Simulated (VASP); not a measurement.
## Rh: single point with r2SCAN

The system is Rh.

```xyz
2
Lattice="2.4874 0.0000 0.0000 -1.2437 2.1541 0.0000 0.0000 0.0000 4.0007" Properties=species:S:1:pos:R:3 pbc="T T T"
Rh    1.2437    0.7180    3.0005
Rh    0.0000    1.4361    1.0002
```

This cell differs from its parent crystal: strain -0.080 along x and y, -0.080 along z.

| Item | Value |
| --- | --- |
| Program | VASP 6.6.1 |
| Task | single point |
| Functional | r2SCAN |
| Potentials or basis | VASP PAW PBE potentials, release 64 (Rh_pv) |
| Cutoff | 520 eV |
| k mesh | 24 × 24 × 14 |
| Occupations | gaussian, width 0.15 eV |
| Spin | no spin polarisation |

```
Pressure               : 135.1 GPa
Band gap on the k mesh : zero (bands 15 and 16 overlap by 3.69 eV)
```

Stress tensor (GPa, compression positive):
```
133.06   0.00   0.00
  0.00 133.06   0.00
  0.00   0.00 139.27
```

Levels at points of the mesh, in eV from the Fermi level:
```tsv
k point	band 11	band 12	band 13	band 14	band 15	band 16	band 17	band 18	band 19	band 20
(0.00, 0.00, 0.00)	-4.69	-3.86	-3.86	-3.02	-3.02	0.16	0.16	0.83	12.15	16.21
(0.50, 0.00, 0.00)	-4.02	-3.31	-3.06	0.64	1.04	1.14	4.25	7.07	13.13	13.79
(0.00, 0.00, 0.50)	-4.86	-4.86	-4.54	-4.54	-0.66	-0.66	-0.66	-0.66	15.70	15.70
(0.50, 0.00, 0.50)	-2.65	-2.65	-0.51	-0.51	0.94	0.94	3.51	3.51	12.72	12.72
```

Wall time 3.9 min on 1 thread of Intel(R) Xeon(R) 6975P-C (Granite Rapids), on a shared host, peak memory 0.27 GiB.

Caveat: the cell differs from its parent crystal (strain -0.080 along x and y, -0.080 along z); the stress differs along the axes, from 133 to 139 GPa; the PAW data sets were made with another functional, which shifts forces and pressure a little.
